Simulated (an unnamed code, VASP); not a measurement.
# One calculation of HgTe, two programs

```
Hg Te
1.0
     0.00000    3.32021    3.22350
     3.32021    0.00000    3.22350
     3.32021    3.32021    0.00000
Hg Te
1 1
Direct
  0.00000 0.00000 0.00000
  0.75000 0.75000 0.75000
```

Change from the starting cell: strain +0.030 along x and y, +0.000 along z, atoms carried along.

Alike in both runs: task single point; functional r2SCAN; k mesh 14 × 14 × 14; occupations gaussian, width 0.15 eV; no spin polarisation.

|  | VASP | unnamed code |
| --- | --- | --- |
| version | VASP 6.6.1 | unnamed code |
| potentials or method | VASP PAW PBE potentials, release 64 (Hg, Te) | scalar-relativistic, plane waves, PAW |
| plane-wave cutoff (eV) | 520 | 500 |
| valence electrons in the cell | 18 | 36 |

|  | VASP | unnamed code | unnamed code less VASP |
| --- | --- | --- | --- |
| gap on the k mesh at the Fermi level (eV) | none | none | - |
| pressure (GPa) | 0.0 | -0.1 | -0.06 |
| traceless stress, the component that is largest in VASP (GPa) | 0.29 | 0.29 | -0.001 |

VASP's potentials were made for PBE, not for r2SCAN. A gap of «none» marks a metal or a gap that the smearing closes. VASP's potentials hold 18 valence electrons a cell and the unnamed code's 36, so a difference there can come from the potentials and not from the codes.

Spin-orbit coupling is off throughout.

Run times:

|  | VASP | unnamed code |
| --- | --- | --- |
| wall time | not given | 63 s |
| run on | 1 core | 1 thread |
| processor | Intel Xeon Platinum 8375C (Ice Lake) | Intel Xeon at 2.7 GHz |
| launch command | `mpirun -np 1 vasp_std > vasp.out` | `dft run input.yaml --threads 1 --pin off --max-ram 2560MiB --backend cpu --events-out ev --progress --plain --runs-dir out` |

Each run was timed once on a host shared with other jobs, which can slow it. A run may also have computed things that aren't shown. The unnamed code was a development build.
